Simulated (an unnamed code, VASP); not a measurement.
Cu3N in VASP and in the unnamed code

```xyz
4
Lattice="3.7521 0.0000 0.0000 0.0000 3.7521 0.0000 0.0000 0.0000 3.7521" Properties=species:S:1:pos:R:3 pbc="T T T"
Cu    1.8760    0.0000    0.0000
Cu    0.0000    1.8760    0.0000
Cu    0.0000    0.0000    1.8760
N     0.0000    0.0000    0.0000
```

Alike in both runs: task single point; functional PBE; k mesh 10 × 10 × 10; occupations gaussian, width 0.01 eV; no spin polarisation.

|  | VASP | unnamed code |
| --- | --- | --- |
| version | VASP 6.6.1 | unnamed code |
| potentials or method | VASP PAW PBE potentials, release 64 (Cu, N) | scalar-relativistic, plane waves, PAW |
| plane-wave cutoff (eV) | 600 | 420 |
| valence electrons in the cell | 38 | 62 |

|  | VASP | unnamed code | unnamed code less VASP |
| --- | --- | --- | --- |
| gap on the k mesh at the Fermi level (eV) | 0.05 | 0.02 | -0.023 |
| least direct gap on the mesh (eV) | 0.60 | 0.56 | -0.034 |
| pressure (GPa) | 8.8 | 8.0 | -0.81 |

VASP's potentials hold 38 valence electrons a cell and the unnamed code's 62, so a difference there can come from the potentials and not from the codes.

Cost of the runs:

|  | VASP | unnamed code |
| --- | --- | --- |
| wall time | not given | 11 s |
| run on | 1 core | 1 thread |
| processor | Intel Xeon Platinum 8488C (Sapphire Rapids) | Arm Neoverse V2 |
| launch command | `mpirun -np 1 vasp_std > vasp.out` | `dft run input.yaml --threads 1 --pin off --max-ram 2560MiB --backend cpu --events-out ev --progress --plain --runs-dir out` |

Each time is that of a single run on a host shared with other jobs, which can slow it. A time includes anything else that the run computed. The unnamed code was a development build.
